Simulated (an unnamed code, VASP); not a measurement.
## Rb in VASP and in the unnamed code

The input INCAR:

```
ALGO = Normal
EDIFF = 1E-6
ENCUT = 520
GGA = PE
ISIF = 2
ISMEAR = -1
LASPH = T
LCHARG = F
LREAL = F
LWAVE = F
NBANDS = 16
NELM = 60
PREC = Accurate
SIGMA = 0.08
```

KPOINTS

```
k-points
0
Gamma
  9 9 9
```

Contents of POSCAR:

```
Rb
1.0
   -3.5812350415      3.5812350415      1.9316026167
    3.5812350415     -3.5812350415      1.9316026167
    3.5812350415      3.5812350415     -1.9316026167
Rb
2
Direct
   -0.3750000000     -0.1250000000     -0.2500000000
    0.3750000000      0.1250000000      0.2500000000
```

Input for the unnamed code:

```yaml
crystal:
  lattice:
    - [-3.5812350415, 3.5812350415, 1.9316026167]
    - [3.5812350415, -3.5812350415, 1.9316026167]
    - [3.5812350415, 3.5812350415, -1.9316026167]
  atoms:
    - { symbol: Rb, position: [-0.375, -0.125, -0.25] }
    - { symbol: Rb, position: [0.375, 0.125, 0.25] }
kpoints:
  mp_grid: { grid: [9, 9, 9] }
scf:
  occupations: { method: fermi_dirac, width: 0.08 }
hamiltonian:
  xc: pbe
  pseudopotentials: { kind: all_electron, lapw: { basis_error: 0.001 } }
output:
  forces: true
  stress: true
  eigenvalues: true
  populations: true
```

Change from the starting cell: volume scaled by 0.52, LAPW.

Alike in both runs: task single point; functional PBE; k mesh 9 × 9 × 9; occupations fermi-dirac, width 0.08 eV; no spin polarisation.

|  | VASP | unnamed code |
| --- | --- | --- |
| version | VASP 6.6.1 | unnamed code |
| potentials or method | VASP PAW PBE potentials, release 64 (Rb_sv), cutoff 520 eV | all-electron LAPW, scalar-relativistic |

|  | VASP | unnamed code | unnamed code less VASP |
| --- | --- | --- | --- |
| pressure (GPa) | 5.2 | 5.2 | 0.00 |
| traceless stress, the component that is largest in VASP (GPa) | 0.16 | 0.16 | -0.001 |

The unnamed code ran all-electron here, and VASP with PAW potentials.

Cost of the runs:

- unnamed code: 13 s of wall time on 1 thread of an Arm Neoverse V1, started by `dft run input.yaml --threads 1 --pin off --max-ram 2048MiB --backend cpu --events-out ev --progress --plain --runs-dir out`.

Each time is that of a single run on a host shared with other jobs, which can slow it. A time includes anything else that the run computed. The unnamed code was a development build.
